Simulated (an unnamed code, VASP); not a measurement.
# BaO: VASP beside the unnamed code

```
Ba O
1.0
     0.00000    2.72222    2.72222
     2.72222    0.00000    2.72222
     2.72222    2.72222    0.00000
Ba O
1 1
Direct
  0.00000 0.00000 0.00000
  0.50000 0.50000 0.50000
```

Change from the starting cell: volume scaled by 0.97, PAW files.

Alike in both runs: task electric field gradients; functional PBE; k mesh 8 × 8 × 8; occupations fermi-dirac, width 0.02 eV; no spin polarisation.

|  | VASP | unnamed code |
| --- | --- | --- |
| version | VASP 6.6.1 | unnamed code |
| potentials or method | VASP PAW PBE potentials, release 64 (Ba_sv, O_h) | PAW with the unnamed code's default frozen-core files, scalar-relativistic |
| plane-wave cutoff (eV) | 1000 | 420 |
| valence electrons in the cell | 16 | 16 |

|  | VASP | unnamed code | unnamed code less VASP |
| --- | --- | --- | --- |
| gap on the k mesh at the Fermi level (eV) | 1.78 | 1.86 | +0.072 |

Neither program's run includes spin-orbit coupling.

Time and hardware:

- unnamed code: 3.3 s of wall time on 1 thread of an Intel Xeon Platinum 8375C (Ice Lake), started by `dft run input.yaml --threads 1 --pin off --max-ram 3072MiB --backend cpu --events-out ev --progress --plain --runs-dir out`.

Each run was timed once on a host shared with other jobs, which can slow it. A time includes anything else that the run computed. The unnamed code was a development build. These times show the scale of the cost.
